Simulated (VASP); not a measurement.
# NaPt4 (I4/mmm) in VASP: single point with r2SCAN

Aim: the single point of NaPt4 with r2SCAN.

Program: VASP 6.6.1. These are calculated values, not measurements. Logs are shortened: lines on timing, memory, paths and dates and some standing lists are left out, and cuts for length are marked.

## Step 1: The cell of the first run

The structure is tetragonal, space group I4/mmm (No. 139). The conventional cell has a = 4.130 Å, b = 4.130 Å, c = 10.945 Å, α = 90.00°, β = 90.00°, γ = 90.00°. Within 3.3 Å of Pt (site symmetry 4mm) lie 5 Pt at 2.51 to 2.60 Å and 4 Na at 3.20 Å. Within 3.5 Å of Pt (site symmetry -4m2) lie 8 Pt at 2.51 to 2.92 Å and 4 Na at 3.43 Å. Na (site symmetry 4/mmm) has 18 Pt at 3.20 to 4.17 Å and 4 Na at 4.13 Å within 4.2 Å.

## Step 2: Single point, r2SCAN

Input file POSCAR:

```
NaPt4
1.0
    0.0000000000      4.1303890000      0.0000000000
    4.1303890000      0.0000000000      0.0000000000
    2.0651950000      2.0651950000     -5.4723010000
Pt Na
4 1
Direct
    0.3810000000      0.3810000000      0.2380000000
    0.6190000000      0.6190000000      0.7620000000
    0.7500000000      0.2500000000      0.5000000000
    0.2500000000      0.7500000000      0.5000000000
    0.0000000000      0.0000000000      0.0000000000
```

Input file INCAR.step1:

```
SYSTEM = NaPt4
  PREC = Accurate
  ENCUT = 520
  ISMEAR = -1
  SIGMA = 0.1
  LREAL = .FALSE.
  LASPH = .TRUE.
  NELM = 80
  NBANDS = 32
  GGA = PE
  ALGO = Normal
  EDIFF = 1E-4
  LWAVE = .TRUE.
  LCHARG = .FALSE.
```

Input file INCAR.step2:

```
SYSTEM = NaPt4
  PREC = Accurate
  ENCUT = 520
  EDIFF = 1E-6
  ISMEAR = -1
  SIGMA = 0.1
  LREAL = .FALSE.
  LASPH = .TRUE.
  NELM = 80
  ALGO = Normal
  ISIF = 2
  LWAVE = .FALSE.
  LCHARG = .FALSE.
  METAGGA = R2SCAN
  LMIXTAU = .TRUE.
  NBANDS = 32
  ISTART = 1
```

Input file KPOINTS:

```
regular mesh
0
G
  9 9 9
  0 0 0
```

Potentials or basis: VASP PAW PBE potentials, release 64 (Pt, Na_pv).

Run with:

```
$ cat potpaw_PBE.64/Pt/POTCAR potpaw_PBE.64/Na_pv/POTCAR > POTCAR
$ cp INCAR.step1 INCAR
$ mpirun -np 1 vasp_std > vasp.out
$ cp INCAR.step2 INCAR
$ mpirun -np 1 vasp_std > vasp.out
```

OUTCAR:

```text
SYSTEM = NaPt4
   PREC = Accurate
   ENCUT = 520
   EDIFF = 1E-6
   ISMEAR = -1
   LREAL = .FALSE.
   LASPH = .TRUE.
   NELM = 80
   ISIF = 2
   METAGGA = R2SCAN
   ISTART = 1

 ion  position               nearest neighbor table
   1  0.381  0.381  0.238-   4 2.51   3 2.51   3 2.51   4 2.51   2 2.60
   2  0.619  0.619  0.762-   4 2.51   3 2.51   3 2.51   4 2.51   1 2.60
   3  0.750  0.250  0.500-   1 2.51   2 2.51   2 2.51   1 2.51   4 2.92   4 2.92   4 2.92   4 2.92

   4  0.250  0.750  0.500-   1 2.51   2 2.51   2 2.51   1 2.51   3 2.92   3 2.92   3 2.92   3 2.92

   5  0.000  0.000  0.000-

  LATTYP: Found a body centered tetragonal cell.
 ALAT       =     4.1303890000
 C/A-ratio  =     2.6497751180

  Lattice vectors:

 A1 = (  -2.0651950000,   2.0651940000,   5.4723010000)
 A2 = (   2.0651940000,  -2.0651950000,   5.4723010000)
 A3 = (   2.0651950000,   2.0651950000,  -5.4723010000)

Analysis of symmetry for initial positions (statically):
=====================================================================
 Subroutine PRICEL returns:
 Original cell was already a primitive cell.

 Routine SETGRP: Setting up the symmetry group for a
 body centered tetragonal supercell.

 Subroutine GETGRP returns: Found 16 space group operations
 (whereof 16 operations were pure point group operations)
 out of a pool of 16 trial point group operations.

The static configuration has the point symmetry D_4h.

Analysis of symmetry for dynamics (positions and initial velocities):
=====================================================================
 Subroutine PRICEL returns:
 Original cell was already a primitive cell.

 Routine SETGRP: Setting up the symmetry group for a
 body centered tetragonal supercell.

 Subroutine GETGRP returns: Found 16 space group operations
 (whereof 16 operations were pure point group operations)
 out of a pool of 16 trial point group operations.

The dynamic configuration has the point symmetry D_4h.

 Subroutine INISYM returns: Found 16 space group operations
 (whereof 16 operations are pure point group operations),
 and found     1 'primitive' translations

----------------------------------------------------------------------------------------

                                     Primitive cell

  volume of cell :      93.3581

  direct lattice vectors                    reciprocal lattice vectors
     0.000000000  4.130389000  0.000000000     0.000000000  0.242107947  0.091369265
     4.130389000  0.000000000  0.000000000     0.242107947  0.000000000  0.091369265
     2.065195000  2.065195000 -5.472301000     0.000000000  0.000000000 -0.182738486

  length of vectors
     4.130389000  4.130389000  6.202913752     0.258775193  0.258775193  0.182738486

  position of ions in fractional coordinates (direct lattice)
     0.381000000  0.381000000  0.238000000
     0.619000000  0.619000000  0.762000000
     0.750000000  0.250000000  0.500000000
     0.250000000  0.750000000  0.500000000
     0.000000000  0.000000000  0.000000000

  ion indices of the primitive-cell ions
   primitive index   ion index
                 1           1
                 2           2
                 3           3
                 4           4
                 5           5

----------------------------------------------------------------------------------------

 KPOINTS: regular mesh

Automatic generation of k-mesh.
 Grid dimensions read from file:
 generate k-points for:    9    9    9

 Generating k-lattice:

  Cartesian coordinates                     Fractional coordinates (reciprocal lattice)
     0.000000000  0.026900883  0.010152141     0.111111111  0.000000000  0.000000000
     0.026900883  0.000000000  0.010152141     0.000000000  0.111111111  0.000000000
     0.000000000  0.000000000 -0.020304276     0.000000000  0.000000000  0.111111111

  Length of vectors
     0.028752799  0.028752799  0.020304276

  Shift w.r.t. Gamma in fractional coordinates (k-lattice)
     0.000000000  0.000000000  0.000000000

 Subroutine IBZKPT returns following result:
 ===========================================

 Found     75 irreducible k-points:

 Following reciprocal coordinates:
            Coordinates               Weight
  0.000000  0.000000  0.000000      1.000000
  0.111111  0.000000  0.000000      8.000000
  0.222222  0.000000  0.000000      8.000000
  0.333333  0.000000 -0.000000      8.000000
  0.444444  0.000000  0.000000      8.000000
  0.111111  0.111111  0.000000      8.000000
[... 16 lines left out ...]
 -0.333333  0.333333  0.000000      4.000000
  0.444444  0.444444  0.000000      8.000000
 [... further k-points ...]
   k-points           NKPTS =     75   k-points in BZ     NKDIM =     75   number of bands    NBANDS=     32
   number of dos      NEDOS =    301   number of ions     NIONS =      5
   total plane-waves  NPLWV =  49152
   dimension x,y,z NGX =    32 NGY =   32 NGZ =   48
   dimension x,y,z NGXF=    64 NGYF=   64 NGZF=   96
   ions per type =               4   1
   NGX,Y,Z   is equivalent  to a cutoff of  12.88, 12.88, 12.86 a.u.
   NGXF,Y,Z  is equivalent  to a cutoff of  25.76, 25.76, 25.73 a.u.
 SYSTEM =  NaPt4
   PREC   = accura    normal or accurate (medium, high low for compatibility)
   ISTART =      1    job   : 0-new  1-cont  2-samecut
   ICHARG =      0    charge: 1-file 2-atom 10-const
   ISPIN  =      1    spin polarized calculation?
   LNONCOLLINEAR =      F non collinear calculations
   LSORBIT =      F    spin-orbit coupling
   LASPH  =      T    aspherical Exc in radial PAW
   ENCUT  =  520.0 eV  38.22 Ry    6.18 a.u.   7.68  7.68 11.53*2*pi/ulx,y,z
   NELM   =     80;   NELMIN=  2; NELMDL=  0     # of ELM steps
   EDIFF  = 0.1E-05   stopping-criterion for ELM
   LREAL  =      F    real-space projection
   EDIFFG = 0.1E-04   stopping-criterion for IOM
   NSW    =      0    number of steps for IOM
   IBRION =     -1    ionic relax: 0-MD 1-quasi-New 2-CG
   NFREE  =      0    steps in history (QN), initial steepest desc. (CG)
   ISIF   =      2    stress and relaxation
   ISYM   =      2    0-nonsym 1-usesym 2-fastsym
   POTIM  = 0.5000    time-step for ionic-motion
   TEBEG  =    0.0;   TEEND  =   0.0 temperature during run
   PSTRESS=    0.0 pullay stress
   NELECT =      47.0000    total number of electrons
   NUPDOWN=      -1.0000    fix difference up-down
   EMIN   =  10.00;   EMAX   =-10.00  energy-range for DOS
   EFERMI =   0.00;   METHOD = LEGACY
   ISMEAR =    -1;   SIGMA  =   0.10  broadening in eV -4-tet -1-fermi 0-gaus
   EFERMI_NEDOS =   21; number of points for ismear=-14 and -15
   IALGO  =     38    algorithm
   IMIX   =      4    mixing-type and parameters
     AMIX     =   0.40;   BMIX     =  1.00
     AMIX_MAG =   1.60;   BMIX_MAG =  1.00
  volume/ion in A,a.u.               =      18.67       126.00
  Fermi-wavevector in a.u.,A,eV,Ry     =   1.302337  2.461061 23.076603  1.696083
  Thomas-Fermi vector in A             =   2.433412
   LORBIT       =      0    0 simple, 1 ext, 2 COOP (PROOUT), +10 PAW based schemes
   METAGGA = R2SCAN    functional components
   LHFCALC =     F    Hartree Fock is set to
   AEXX    =    0.0000 exact exchange contribution
   IVDW    =     0    specifies the selected vdW correction
   LEPSILON=     F    determine dielectric tensor
   LRPA    =     F    only Hartree local field effects (RPA)
 non-spin polarized calculation
  energy-cutoff  :      520.00
  volume of cell :       93.36
 maximum number of plane-waves:      2532
   NGX = 15   NGY = 15   NGZ = 23

 number of electron      47.0000013 magnetization

 Free energy of the ion-electron system (eV)
  ---------------------------------------------------
  ext. energy  EPLUGINS =         0.00000000
  ---------------------------------------------------
  free energy    TOTEN  =      -208.32305554 eV

  energy without entropy =     -208.11598722  energy(sigma->0) =     -208.21952138

 E-fermi :   6.6263     XC(G=0): -12.0896

 val. band max:        6.6246413434   @ k =  -0.3333  -0.3333   0.1111
 cond. band min:       6.6282796788   @ k =  -0.1111  -0.4444   0.2222
 fundamental gap:      0.0036383354
 Fermi energy:         6.6262535496

 k-point     1 :       0.0000    0.0000    0.0000
  band No.  band energies     occupation
      1     -17.6086      2.00000
      2     -17.5987      2.00000
      3     -17.5987      2.00000
      4      -2.0645      2.00000
      5       0.5522      2.00000
      6       0.6439      2.00000
[... 24 lines left out ...]
     31      14.8113      0.00000
     32      14.8114      0.00000

 k-point     2 :       0.1111    0.0000    0.0000
  band No.  band energies     occupation
      1     -17.6085      2.00000
      2     -17.5996      2.00000
      3     -17.5987      2.00000
      4      -1.9184      2.00000
      5       0.6131      2.00000
      6       0.6850      2.00000
[... 24 lines left out ...]
     31      14.9421      0.00000
     32      15.2025      0.00000

 k-point     3 :       0.2222    0.0000    0.0000
  band No.  band energies     occupation
      1     -17.6083      2.00000
      2     -17.6019      2.00000
      3     -17.5986      2.00000
      4      -1.4968      2.00000
      5       0.7911      2.00000
      6       0.8002      2.00000
[... 24 lines left out ...]
     31      15.3000      0.00000
     32      15.7806      0.00000

 k-point     4 :       0.3333    0.0000   -0.0000
  band No.  band energies     occupation
      1     -17.6080      2.00000
      2     -17.6045      2.00000
      3     -17.5985      2.00000
      4      -0.8583      2.00000
      5       0.9724      2.00000
      6       1.0604      2.00000
[... 654 lines left out ...]
     31      13.7569      0.00000
     32      16.3293      0.00000

 k-point    23 :      -0.3333    0.3333    0.0000
  band No.  band energies     occupation
      1     -17.6076      2.00000
      2     -17.6040      2.00000
      3     -17.6034      2.00000
      4      -0.4255      2.00000
      5       0.8132      2.00000
      6       0.8891      2.00000
[... 24 lines left out ...]
     31      13.5996      0.00000
     32      17.6326      0.00000

 k-point    24 :       0.4444    0.4444    0.0000
  band No.  band energies     occupation
      1     -17.6075      2.00000
      2     -17.6050      2.00000
      3     -17.6048      2.00000
      4       0.0470      2.00000
      5       0.1439      2.00000
      6       0.8643      2.00000
[... 24 lines left out ...]
     31      13.8954      0.00000
     32      15.7597      0.00000

 [... further k-points ...]
[... 5 lines left out ...]
  --------------------------------------------------------------------------------------
  -------------------------------------------------------------------------------------
  Total        7.0210656      7.0210656      2.0067265      0.0000000     -0.0000002     -0.0000002
  in kB      120.4929747    120.4929747     34.4387103      0.0000000     -0.0000031     -0.0000031
  external PRESSURE =      91.8082199 kB  Pullay stress =       0.0000000 kB

 VOLUME and BASIS-vectors are now :
 -----------------------------------------------------------------------------
  energy-cutoff  :      520.00
  volume of cell :       93.36
      direct lattice vectors                 reciprocal lattice vectors
     0.000000000  4.130389000  0.000000000     0.000000000  0.242107947  0.091369265
     4.130389000  0.000000000  0.000000000     0.242107947  0.000000000  0.091369265
     2.065195000  2.065195000 -5.472301000     0.000000000  0.000000000 -0.182738486

 POSITION                                       TOTAL-FORCE (eV/Angst)
 -----------------------------------------------------------------------------------
      2.06519      2.06519     -1.30241        -0.000000     -0.000000      3.251170
      4.13039      4.13039     -4.16989         0.000000      0.000000     -3.251170
      2.06519      4.13039     -2.73615         0.000000      0.000000      0.000000
      4.13039      2.06519     -2.73615        -0.000000     -0.000000      0.000000
      0.00000      0.00000      0.00000         0.000000      0.000000      0.000000
 -----------------------------------------------------------------------------------
    total drift:                                0.000000     -0.000000      0.000000

  FREE ENERGIE OF THE ION-ELECTRON SYSTEM (eV)
  ---------------------------------------------------
  free  energy   TOTEN  =      -208.3230555385 eV

  energy  without entropy=     -208.1159872208  energy(sigma->0) =     -208.21952138
```

It took 8.7 min on 1 thread of Intel Xeon (Emerald Rapids), shared host; peak memory 0.35 GiB.

What came out:

```yaml
Free_energy: -208.3231 eV
Pressure: 9.2 GPa
Largest_force: 3.251 eV/Å
Band_gap_on_the_k_mesh: zero (an odd number of electrons rules out a gap without spin polarisation)
```

Forces in eV/Å, atoms in the order of the input:
```
Pt   0.000  0.000  3.251
Pt   0.000  0.000 -3.251
Pt   0.000  0.000  0.000
Pt   0.000  0.000  0.000
Na   0.000  0.000  0.000
```

Levels at points of the mesh, in eV from the Fermi level:
| k point | band 22 | band 23 | band 24 | band 25 | band 26 | band 27 |
| --- | --- | --- | --- | --- | --- | --- |
| (0.00, 0.00, 0.00) | -0.79 | -0.55 | -0.15 | 1.58 | 2.06 | 4.74 |

Caveat: the stress differs along the axes, from 3 to 12 GPa; the PAW data sets were made with another functional, which shifts forces and pressure a little; spin-orbit coupling is left out, which moves the levels of the heavy elements.
